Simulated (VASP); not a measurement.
A run of VASP 6.6.1 is set up as follows.

Contents of INCAR:

```
PREC = Accurate
ENCUT = 520
EDIFF = 1E-6
ISMEAR = -1
SIGMA = 0.05
LREAL = False
LASPH = True
NELM = 80
ALGO = Fast
ISIF = 2
LWAVE = False
LCHARG = True
LELF = True
LVHAR = True
NBANDS = 38
```

Contents of KPOINTS:

```
Automatic mesh
0
Gamma
  7 7 7
```

POSCAR

```
Bi
1.0
   -4.3589113281      4.3589113281      2.0234644129
    4.3589113281     -4.3589113281      2.0234644129
    4.3589113281      4.3589113281     -2.0234644129
Bi
4
Direct
    0.1456555000      0.3543445000      0.5000000000
    0.8543445000      0.6456555000      0.5000000000
    0.6456555000      0.1456555000      0.7913110000
    0.3543445000      0.8543445000      0.2086890000
```

Potentials or basis: VASP PAW LDA potentials, release 64 (Bi_d).

Command:

```bash
$ cat potpaw_LDA.64/Bi_d/POTCAR > POTCAR
$ mpirun -np 1 vasp_std > vasp.out
```

(1) What does it give for the largest force?

(2) Predict the pressure.

(3) Predict the band gap on the k mesh.

Results:

(1) 0.057 eV/Å.

(2) -0.4 GPa.

(3) zero (bands 30 and 31 overlap by 1.57 eV).

Caveat: spin-orbit coupling is left out, which moves the levels of the heavy elements.

Timing: the LDA single point behind this (4 atoms in its input) needed 5 min (wall time) on one MPI rank of AMD EPYC 9R14 (Zen 4). The host was shared with other jobs.
